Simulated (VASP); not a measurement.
# Si16Ni16O (a cell with a defect) in VASP: single point with PBE

Aim: the single point of Si16Ni16O (a cell with a defect) with PBE.

Program: VASP 6.6.1. These are calculated values, not measurements. Logs are shortened: lines on timing, memory, paths and dates and some standing lists are left out, and cuts for length are marked.

**1. The cell of the first run**

The cell holds a defect, 33 atoms: a = 8.324 Å, b = 8.324 Å, c = 8.324 Å, α = 103.76°, β = 131.83°, γ = 95.47°.

**2. Single point, PBE**

Input file INCAR:

```
ALGO = Normal
EDIFF = 1E-6
ENCUT = 520
GGA = PE
GGA_COMPAT = F
ISIF = 2
ISMEAR = 1
LASPH = T
LCHARG = F
LREAL = Auto
LWAVE = F
NBANDS = 137
NELM = 120
PREC = Accurate
SIGMA = 0.1
```

Input file KPOINTS:

```
k-points
0
Gamma
  3 2 3
```

Input file POSCAR:

```
Si16Ni16O
1.0
   -5.1384089300      3.3970617500      5.5985038700
    5.1384089300     -3.3970617500      5.5985038700
    5.1384089300      3.3970617500     -5.5985038700
Si Ni O
16 16 1
Direct
    0.1665329779      0.1996691897      0.7850571369
    0.2060266090      0.7121010278      0.2856300261
    0.6722977047      0.2038207016      0.2914030699
    0.6778715029      0.6980323219      0.7862491571
    0.3360957405      0.2921536651      0.2153296634
    0.4122242147      0.8158528273      0.7739375967
    0.8333298039      0.2899708784      0.7152905748
    0.8255635630      0.7939086318      0.2161868670
    0.3343675423      0.1122700944      0.5370711369
    0.3328890504      0.6115259661      0.0342357436
    0.8488907789      0.1223353069      0.0495847473
    0.8383622373      0.6162805520      0.5403751920
    0.1659556303      0.3759175813      0.4654297309
    0.1634914928      0.8774590600      0.9593197430
    0.6614379432      0.3692723018      0.9478058721
    0.6758270567      0.8798232278      0.4667869942
    0.4783948753      0.1023986123      0.8887408051
    0.4782009835      0.5932837637      0.3825325689
    0.9700039059      0.0919172263      0.3805660916
    0.9685960823      0.5926753913      0.8797592927
    0.0357448320      0.3963543931      0.1192583771
    0.0287071975      0.9029732399      0.6233495545
    0.5275097513      0.3962462301      0.6139696889
    0.5263622281      0.9007265816      0.1225817772
    0.0328951190      0.4064946224      0.6316725460
    0.0338454770      0.9041693474      0.1319756081
    0.5211562306      0.3995738582      0.1218980640
    0.5712424669      0.9265385942      0.6541777515
    0.4699815521      0.0849489838      0.3706113893
    0.4790130101      0.5817675416      0.8803655594
    0.9818774213      0.0910583091      0.8808213877
    0.9091454771      0.5533568367      0.3246348567
    0.1891720085      0.7166388895      0.4805370646
```

Potentials or basis: VASP PAW PBE potentials, release 64 (Si, Ni, O).

Started as:

```bash
> cat potpaw_PBE.64/Si/POTCAR potpaw_PBE.64/Ni/POTCAR potpaw_PBE.64/O/POTCAR > POTCAR
> mpirun -np 1 vasp_std > vasp.out
```

OUTCAR:

```text
EDIFF = 1E-6
   ENCUT = 520
   GGA = PE
   ISIF = 2
   ISMEAR = 1
   LASPH = T
   LREAL = Auto
   NELM = 120
   PREC = Accurate

 ion  position               nearest neighbor table
   1  0.167  0.200  0.785-  22 2.25  27 2.27  25 2.31  31 2.35  19 2.40  17 2.43   7 2.66   5 2.67
                            10 3.14
   2  0.206  0.712  0.286-  33 1.71  18 2.27  26 2.28  20 2.33  28 2.40  21 2.40  10 2.91  32 2.93
                             6 2.99   8 3.00  16 3.10   9 3.10
   3  0.672  0.204  0.291-  24 2.30  25 2.30  27 2.31  29 2.39  17 2.39  19 2.42   5 2.65   7 2.66
                            12 3.14
   4  0.678  0.698  0.786-  23 2.29  26 2.31  20 2.33  28 2.37  18 2.39   6 2.45  30 2.46   8 2.75
                            12 3.10
   5  0.336  0.292  0.215-  31 2.27  18 2.28  29 2.32  27 2.33  23 2.37  21 2.39   3 2.65   1 2.67
[... 40 lines left out ...]
                            32 2.70  30 2.74
  26  0.034  0.904  0.132-   2 2.28  14 2.29   4 2.31   9 2.40  11 2.42   8 2.44  20 2.65  19 2.66
                            29 2.70  31 2.73
  27  0.521  0.400  0.122-   1 2.27   3 2.31   5 2.33  15 2.38  10 2.39  32 2.41  12 2.49  17 2.58
                            18 2.63  30 2.66
  28  0.571  0.927  0.654-  16 2.22  11 2.33   6 2.36   4 2.37   2 2.40   9 2.44  31 2.53  29 2.66
                            17 2.72  18 2.77
  29  0.470  0.085  0.371-   9 2.29   5 2.32   7 2.32   3 2.39  16 2.42  14 2.43  24 2.60  23 2.65
                            28 2.66  26 2.70
  30  0.479  0.582  0.880-  10 2.27   8 2.28   6 2.29  15 2.37  13 2.45   4 2.46  27 2.66  23 2.67
                            24 2.73  25 2.74  32 3.08
  31  0.982  0.091  0.881-   5 2.27  11 2.29   7 2.32   1 2.35  14 2.37  16 2.45  28 2.53  21 2.61
                            22 2.61  26 2.73
  32  0.909  0.553  0.325-  33 1.87  12 2.21  15 2.22   8 2.37  27 2.41  13 2.49  25 2.70  21 2.71
                            22 2.89   2 2.93  30 3.08
  33  0.189  0.717  0.481-   6 1.67   2 1.71  32 1.87

  LATTYP: Found a body centered orthorhombic cell.
 ALAT       =     6.7941235000
 B/A-ratio  =     1.5126039231
 C/A-ratio  =     1.6480430095

  Lattice vectors:

 A1 = (   5.1384089300,   3.3970617500,   5.5985038700)
 A2 = (  -5.1384089300,  -3.3970617500,   5.5985038700)
 A3 = (   5.1384089300,  -3.3970617500,  -5.5985038700)

Analysis of symmetry for initial positions (statically):
=====================================================================
 Subroutine PRICEL returns:
 Original cell was already a primitive cell.

 Routine SETGRP: Setting up the symmetry group for a
 body centered orthorhombic supercell.

 Subroutine GETGRP returns: Found  1 space group operations
 (whereof  1 operations were pure point group operations)
 out of a pool of  8 trial point group operations.

The static configuration has the point symmetry C_1 .

Analysis of symmetry for dynamics (positions and initial velocities):
[... 192 lines left out ...]
   NUPDOWN=      -1.0000    fix difference up-down
   EMIN   =  10.00;   EMAX   =-10.00  energy-range for DOS
   EFERMI =   0.00;   METHOD = LEGACY
   ISMEAR =     1;   SIGMA  =   0.10  broadening in eV -4-tet -1-fermi 0-gaus
   EFERMI_NEDOS =   21; number of points for ismear=-14 and -15
   IALGO  =     38    algorithm
   IMIX   =      4    mixing-type and parameters
     AMIX     =   0.40;   BMIX     =  1.00
     AMIX_MAG =   1.60;   BMIX_MAG =  1.00
  volume/ion in A,a.u.               =      11.85        79.94
  Fermi-wavevector in a.u.,A,eV,Ry     =   1.371817  2.592358 25.604546  1.881881
  Thomas-Fermi vector in A             =   2.497480
   LORBIT       =      0    0 simple, 1 ext, 2 COOP (PROOUT), +10 PAW based schemes
   GGA     = PE    functional components
   LHFCALC =     F    Hartree Fock is set to
   AEXX    =    0.0000 exact exchange contribution
   IVDW    =     0    specifies the selected vdW correction
   LEPSILON=     F    determine dielectric tensor
   LRPA    =     F    only Hartree local field effects (RPA)
 non-spin polarized calculation
 Methfessel and Paxton  Order N= 1 SIGMA  =   0.10
  energy-cutoff  :      520.00
  volume of cell :      390.90
 maximum number of plane-waves:     10544
 NGX is ok and might be reduce to    64
   NGX = 31   NGY = 31   NGZ = 31

 number of electron     230.0000005 magnetization

 Free energy of the ion-electron system (eV)
  ---------------------------------------------------
  ext. energy  EPLUGINS =         0.00000000
  ---------------------------------------------------
  free energy    TOTEN  =      -195.06071617 eV

  energy without entropy =     -195.05754676  energy(sigma->0) =     -195.05965970

 E-fermi :  10.4965     XC(G=0): -12.2453

 val. band max:       10.4740564889   @ k =   0.0000   0.0000   0.3333
 cond. band min:      10.5106933041   @ k =   0.0000   0.5000   0.3333
 fundamental gap:      0.0366368152
 Fermi energy:        10.4964940580

 k-point     1 :       0.0000    0.0000    0.0000
  band No.  band energies     occupation
      1     -11.3078      2.00000
      2      -2.3909      2.00000
      3      -0.7134      2.00000
      4      -0.5529      2.00000
      5      -0.3270      2.00000
      6       0.4023      2.00000
[... 1289 lines left out ...]
    126      12.6888      0.00000
    127      12.8177      0.00000
 [bands above 127 left out]

------------------------ aborting loop because EDIFF is reached ----------------------------------------

  FORCE on cell =-STRESS in cart. coord.  units (eV):
  Direction    XX          YY          ZZ          XY          YZ          ZX
  --------------------------------------------------------------------------------------
  -------------------------------------------------------------------------------------
  Total       15.2181497     10.5480549     15.1420934      0.7668083      5.6021404      0.3227792
  in kB       62.3746836     43.2333496     62.0629514      3.1429199     22.9615125      1.3229764
  external PRESSURE =      55.8903282 kB  Pullay stress =       0.0000000 kB

 VOLUME and BASIS-vectors are now :
 -----------------------------------------------------------------------------
  energy-cutoff  :      520.00
  volume of cell :      390.90
      direct lattice vectors                 reciprocal lattice vectors
    -5.138408930  3.397061750  5.598503870     0.000000000  0.147186020  0.089309575
     5.138408930 -3.397061750  5.598503870     0.097306385  0.000000000  0.089309575
     5.138408930  3.397061750 -5.598503870     0.097306385  0.147186020  0.000000000

 POSITION                                       TOTAL-FORCE (eV/Angst)
 -----------------------------------------------------------------------------------
      4.20421      2.55432     -2.34496         0.000353     -0.004282      0.000711
      4.06810     -0.74886      3.54104        -0.014489     -0.016629      0.025195
     -0.90988      2.58136      3.27353         0.003281      0.004525      0.005210
      4.14366      2.60245      3.30118        -0.003679     -0.009849      0.000286
      0.88066      0.88076      2.31173        -0.002225      0.006721     -0.001772
      6.05082      1.25796      2.54250         0.013366      0.044385      0.005125
[... 25 lines left out ...]
     -0.16008      2.31144      6.37036        -0.004811     -0.022313     -0.020936
      5.17954     -0.15942      2.38090         0.015155      0.005805      0.015202
 -----------------------------------------------------------------------------------
    total drift:                                0.005110      0.004515     -0.003335

  FREE ENERGIE OF THE ION-ELECTRON SYSTEM (eV)
  ---------------------------------------------------
  free  energy   TOTEN  =      -195.0607161708 eV

  energy  without entropy=     -195.0575467575  energy(sigma->0) =     -195.05965970
```

OSZICAR:

```text
N       E                     dE             d eps       ncg     rms          rms(c)
DAV:   1     0.194499519472E+04    0.19450E+04   -0.96033E+04  2740   0.198E+03
DAV:   2     0.818507242708E+02   -0.18631E+04   -0.18003E+04  2740   0.467E+02
DAV:   3    -0.193539520195E+03   -0.27539E+03   -0.25456E+03  2794   0.193E+02
[... 17 lines left out ...]
DAV:  21    -0.195060731817E+03   -0.12791E-04   -0.25220E-04  3920   0.134E-01    0.380E-02
DAV:  22    -0.195060718691E+03    0.13126E-04   -0.30200E-05  3968   0.626E-02    0.159E-02
DAV:  23    -0.195060717710E+03    0.98112E-06   -0.25319E-05  4016   0.456E-02    0.121E-02
DAV:  24    -0.195060716545E+03    0.11652E-05   -0.97205E-06  3360   0.362E-02    0.537E-03
DAV:  25    -0.195060716171E+03    0.37403E-06   -0.13204E-06  1600   0.102E-02
   1 F= -.19506072E+03 E0= -.19505966E+03  d E =-.316941E-02
```

Wall time 81 min (1 thread of Intel Xeon 8259CL, shared host); peak memory 0.78 GiB.

What came out:

* Free energy: -195.0607 eV
* Pressure: 5.6 GPa
* Largest force: 0.047 eV/Å
* Band gap on the k mesh: zero (bands 115 and 116 overlap by 0.32 eV)

Forces in eV/Å, atoms in the order of the input:
```
Si   0.000 -0.004  0.001
Si  -0.014 -0.017  0.025
Si   0.003  0.005  0.005
Si  -0.004 -0.010  0.000
Si  -0.002  0.007 -0.002
Si   0.013  0.044  0.005
Si  -0.003 -0.005 -0.004
Si   0.011  0.003 -0.013
Si   0.015  0.005 -0.001
Si  -0.007 -0.004  0.016
Si   0.001 -0.003 -0.010
Si   0.009  0.000 -0.011
Si   0.004  0.008 -0.014
Si  -0.006  0.007  0.002
Si  -0.008 -0.012 -0.004
Si   0.002 -0.010  0.008
Ni   0.012  0.000 -0.005
Ni   0.013 -0.003 -0.007
Ni  -0.004  0.003 -0.009
Ni   0.013  0.009 -0.005
Ni  -0.002  0.000  0.011
Ni  -0.023  0.014  0.004
Ni  -0.014 -0.012  0.009
Ni  -0.006  0.003  0.002
Ni   0.018 -0.006  0.001
Ni   0.021 -0.001 -0.004
Ni   0.009  0.010  0.023
Ni   0.000 -0.012  0.002
Ni  -0.015 -0.003 -0.007
Ni  -0.020  0.005  0.002
Ni  -0.026 -0.005 -0.014
Ni  -0.005 -0.022 -0.021
O    0.015  0.006  0.015
```

Levels at points of the mesh, in eV from the Fermi level:
```
           k point  band 113  band 114  band 115  band 116  band 117  band 118
(0.00, 0.00, 0.00)     -0.79     -0.24      0.14      0.34      0.42      0.48
(0.00, 0.50, 0.00)     -0.45     -0.14      0.10      0.25      0.36      0.44
```

Caveat: the k points lie up to 0.41 Å⁻¹ apart.

The gap in the log of VASP goes by the Fermi energy; the results here count the filled bands.